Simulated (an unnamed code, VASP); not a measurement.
**One calculation of Si, two programs**

The input INCAR:

```
SYSTEM = Si
PREC     = Accurate       ! precision mode
ENCUT    = 520            ! plane-wave cutoff, eV
EDIFF    = 1E-6           ! SCF threshold, eV
ISMEAR   = 0              ! smearing method
SIGMA    = 0.03           ! smearing width, eV
LREAL    = .False.        ! projectors in reciprocal space
LASPH    = .True.         ! aspherical terms in the spheres
NELM     = 60             ! most SCF steps
ALGO     = Normal         ! electronic algorithm
ISIF     = 2              ! what is computed and relaxed
LWAVE    = .False.        ! write WAVECAR
LCHARG   = .False.        ! write CHGCAR
GGA      = CA             ! functional
NBANDS   = 16             ! bands
```

KPOINTS

```
regular mesh
0
Gamma
  12 12 6
  0 0 0
```

POSCAR

```
Si
1.0
    4.0678030768     -0.1520674047      0.0000000000
   -2.1655957740      3.1379246799      0.0000000000
    0.0000000000      0.0000000000      6.2886938331
Si
4
Direct
    0.3333333333      0.6666666667      0.0630360460
    0.6666666667      0.3333333333      0.5630360460
    0.3333333333      0.6666666667      0.4369639540
    0.6666666667      0.3333333333      0.9369639540
```

Input for the unnamed code:

```yaml
crystal:
  lattice:
    - [4.0678030768, -0.1520674047, 0.0]
    - [-2.165595774, 3.1379246799, 0.0]
    - [0.0, 0.0, 6.2886938331]
  atoms:
    - { symbol: Si, position: [0.3333333333, 0.6666666667, 0.063036046] }
    - { symbol: Si, position: [0.6666666667, 0.3333333333, 0.563036046] }
    - { symbol: Si, position: [0.3333333333, 0.6666666667, 0.436963954] }
    - { symbol: Si, position: [0.6666666667, 0.3333333333, 0.936963954] }
basis:
  ecutwfc: 420
kpoints:
  mp_grid: { grid: [12, 12, 6] }
hamiltonian:
  xc: lda
  pseudopotentials: { kind: paw, paw: { folder: soft_1 } }
scf:
  occupations: { method: gaussian, width: 0.03 }
output:
  forces: true
  stress: true
  eigenvalues: true
```

Change from the starting cell: engineering shear strain xy -0.0800, strain +e along x and -e along y +0.0700.

Alike in both runs: task single point; functional LDA; k mesh 12 × 12 × 6; occupations gaussian, width 0.03 eV; no spin polarisation.

|  | VASP | unnamed code |
| --- | --- | --- |
| version | VASP 6.6.1 | unnamed code |
| potentials or method | VASP PAW LDA potentials, release 64 (Si) | scalar-relativistic, plane waves, PAW |
| plane-wave cutoff (eV) | 520 | 420 |
| valence electrons in the cell | 16 | 16 |

VASP gave:

```
gap on the k mesh at the Fermi level (eV)                     : none
pressure (GPa)                                                : 2.1
traceless stress, the component that is largest in VASP (GPa) : 13.43
rms of the force components (eV/Å)                            : 0.907
```

Question: Which values does the unnamed code return?

Answer: gap on the k mesh at the Fermi level (eV): none; pressure (GPa): 2.0; traceless stress, the component that is largest in VASP (GPa): 13.42; rms of the force components (eV/Å): 0.905.

The unnamed code warns that its potentials were made for another functional, while VASP's fit it. LDA's correlation is that of Perdew and Zunger in VASP and of Perdew and Wang (1992) in the unnamed code. Atom by atom the forces differ by 0.003 eV/Å (rms over components). A gap of «none» marks a metal or a gap that the smearing closes.

How long it took:

|  | unnamed code | VASP |
| --- | --- | --- |
| wall time | 16 s | not given |
| run on | 2 threads | 1 core |
| processor | Arm Neoverse N1 | Intel Xeon Platinum 8259CL (Skylake/Cascade Lake) |
| launch command | `dft run input.yaml --threads 2 --pin off --max-ram 4096MiB --backend cpu --events-out ev --progress --plain --runs-dir out` | `mpirun -np 1 vasp_std > vasp.out` |

Each run was timed once on a shared host, so it is rough. A run may also have computed things that aren't shown. The unnamed code was a development build.
